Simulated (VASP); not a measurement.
# CuO: single point with PBE

The system is CuO.

```
CELL_PARAMETERS angstrom
3.15418 0.00000 0.00000
0.00000 3.15418 0.00000
0.00000 0.00000 4.61833
ATOMIC_POSITIONS crystal
Cu 0.00000 0.00000 0.00000
Cu 0.50000 0.50000 0.00000
O 0.50000 0.00000 0.26700
O 0.00000 0.50000 0.73300
```

| Quantity | Value |
| --- | --- |
| Program | VASP 6.6.1 |
| Task | single point |
| Functional | PBE |
| Potentials or basis | VASP PAW PBE potentials, release 64 (Cu_sv_GW, O_h) |
| Cutoff | 1340 eV |
| k mesh | 8 × 8 × 6 |
| Occupations | fermi-dirac, width 0.05 eV |
| Spin | no spin polarisation |

The pressure is 20.5 GPa, the largest force is 0.644 eV/Å and the band gap on the k mesh is zero (bands 25 and 26 overlap by 0.84 eV).

Forces on the atoms (eV/Å):
```
Cu   0.000  0.000  0.000
Cu   0.000  0.000  0.000
O    0.000  0.000 -0.644
O    0.000  0.000  0.644
```

Stress tensor (GPa, compression positive):
```
33.94  0.00  0.00
 0.00 33.94  0.00
 0.00  0.00 -6.35
```

Levels at points of the mesh, in eV from the Fermi level:
| k point | band 21 | band 22 | band 23 | band 24 | band 25 | band 26 | band 27 | band 28 | band 29 | band 30 |
| --- | --- | --- | --- | --- | --- | --- | --- | --- | --- | --- |
| (0.00, 0.00, 0.00) | -1.10 | -1.10 | -0.48 | -0.36 | 0.44 | 0.44 | 1.13 | 6.52 | 11.06 | 11.06 |
| (0.50, 0.00, 0.00) | -2.36 | -2.36 | -0.26 | -0.26 | -0.01 | -0.01 | 5.34 | 5.34 | 10.70 | 10.70 |
| (0.50, 0.50, 0.00) | -1.67 | -1.67 | -1.58 | -1.58 | -0.40 | -0.40 | 5.63 | 5.63 | 9.44 | 9.44 |
| (0.00, 0.00, 0.50) | -0.98 | -0.98 | -0.79 | -0.48 | 0.26 | 0.26 | 2.76 | 5.68 | 11.05 | 11.05 |
| (0.50, 0.00, 0.50) | -2.40 | -2.40 | 0.03 | 0.03 | 0.10 | 0.10 | 5.16 | 5.16 | 9.80 | 9.80 |
| (0.50, 0.50, 0.50) | -1.82 | -1.82 | -1.67 | -1.67 | -0.28 | -0.28 | 6.57 | 6.57 | 9.44 | 9.44 |

Wall time 6.3 min on 1 thread of Intel(R) Xeon(R) Platinum 8259CL CPU @ 2.50GHz (Skylake/Cascade Lake), with other jobs on the host, peak memory 0.54 GiB.

Caveat: the stress differs along the axes, from -6 to 34 GPa; semilocal functionals often make such compounds metallic where correlation or magnetic order opens a gap, which also shifts bond lengths. With open d or f shells a metallic result of PBE can be an artefact of self-interaction; +U or a hybrid may open a gap.
